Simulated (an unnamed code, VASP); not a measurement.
## GaP: VASP beside the unnamed code

```
Ga P
1.0
     5.50507    0.00000    0.00000
     0.00000   -5.50507    0.00000
     0.00000    0.00000   -5.50507
Ga P
4 4
Direct
  0.00000 0.00000 0.00000
  0.50000 0.50000 0.00000
  0.50000 0.00000 0.50000
  0.00000 0.50000 0.50000
  0.73741 0.76259 0.76259
  0.25000 0.25000 0.75000
  0.25000 0.75000 0.25000
  0.75000 0.25000 0.25000
```

Alike in both runs: task single point; functional PBE; k mesh 6 × 6 × 6; occupations gaussian, width 0.05 eV; no spin polarisation.

```csv
,VASP,unnamed code
version,VASP 6.6.1,unnamed code
potentials or method,"VASP PAW PBE potentials, release 64 (Ga_d, P), cutoff 500 eV","scalar-relativistic, plane waves, PAW"
valence electrons in the cell,72,72
```

```csv
,VASP,unnamed code,unnamed code less VASP
gap on the k mesh at the Fermi level (eV),1.40,1.40,+0.002
least direct gap on the mesh (eV),1.47,1.48,+0.002
pressure (GPa),0.1,0.2,+0.10
"traceless stress, the component that is largest in VASP (GPa)",-0.36,-0.37,-0.006
rms of the force components (eV/Å),0.276,0.277,+0.0012
```

Atom by atom the forces differ by 0.001 eV/Å (rms over components).

Cost of the runs:

- unnamed code: 25 s of wall time on 1 thread of an Intel Xeon Platinum 8259CL (Skylake/Cascade Lake), started by `dft run input.yaml --threads 1 --pin off --max-ram 2560MiB --backend cpu --events-out ev --progress --plain --runs-dir out`.

Each time is that of a single run on a host shared with other jobs, which can slow it. A time includes anything else that the run computed. The unnamed code was a development build.
